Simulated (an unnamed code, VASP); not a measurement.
# MnSi in VASP and in the unnamed code

Contents of INCAR:

```
ALGO = Normal
EDIFF = 1E-6
ENCUT = 520
GGA = PE
ISIF = 2
ISMEAR = -1
ISPIN = 2
IVDW = 13
LASPH = T
LCHARG = F
LMAXMIX = 4
LORBIT = 11
LREAL = F
LWAVE = F
MAGMOM = 2.8 2.8 2.8 2.8 0 0 0 0
NBANDS = 48
NELM = 150
PREC = Accurate
SIGMA = 0.1
```

KPOINTS

```
k-points
0
Gamma
  6 6 6
```

The input POSCAR:

```
MnSi
1.0
    4.4233339816      0.0000000000      0.0000000000
    0.0000000000      4.4233339816      0.0000000000
    0.0000000000      0.0000000000      4.4233339816
Mn Si
4 4
Direct
    0.1380000000      0.1380000000      0.1380000000
    0.3620000000      0.8620000000      0.6380000000
    0.6380000000      0.3620000000      0.8620000000
    0.8620000000      0.6380000000      0.3620000000
    0.8460000000      0.8460000000      0.8460000000
    0.6540000000      0.1540000000      0.3460000000
    0.3460000000      0.6540000000      0.1540000000
    0.1540000000      0.3460000000      0.6540000000
```

Input for the unnamed code:

```yaml
crystal:
  lattice:
    - [4.423333981643357, 0.0, 0.0]
    - [0.0, 4.423333981643357, 0.0]
    - [0.0, 0.0, 4.423333981643357]
  atoms:
    - { symbol: Mn, position: [0.138, 0.138, 0.138], spin: 2.8 }
    - { symbol: Mn, position: [0.362, 0.862, 0.638], spin: 2.8 }
    - { symbol: Mn, position: [0.638, 0.362, 0.862], spin: 2.8 }
    - { symbol: Mn, position: [0.862, 0.638, 0.362], spin: 2.8 }
    - { symbol: Si, position: [0.846, 0.846, 0.846] }
    - { symbol: Si, position: [0.654, 0.154, 0.346] }
    - { symbol: Si, position: [0.346, 0.654, 0.154] }
    - { symbol: Si, position: [0.154, 0.346, 0.654] }
basis:
  ecutwfc: 500.0
kpoints:
  mp_grid:
    grid: [6, 6, 6]
hamiltonian:
  xc: pbe
  dispersion: d4
magnetization:
  spin_polarized: true
scf:
  occupations:
    method: fermi_dirac
    width: 0.1
output:
  stress: true
```

Alike in both runs: task single point; functional PBE; dispersion D4; k mesh 6 × 6 × 6; occupations fermi-dirac, width 0.1 eV; collinear spin.

```csv
,VASP,unnamed code
version,VASP 6.6.1,unnamed code
potentials or method,"VASP PAW PBE potentials, release 64 (Mn_pv, Si), cutoff 520 eV","plane waves, PAW"
valence electrons in the cell,68,76
```

VASP gave:

* pressure (GPa): 7.7
* net moment per atom (μB): 0.40
* size of the moment on the site where the two differ most (μB): 0.85

**Question.** What did the unnamed code give for the same quantities?

**Answer.** Pressure (GPa): 7.8; net moment per atom (μB): 0.40; size of the moment on the site where the two differ most (μB): 0.80.

Site moments also hang on the region over which each program counts them. VASP's potentials hold 68 valence electrons a cell and the unnamed code's 76, so a difference there can come from the potentials and not from the codes.
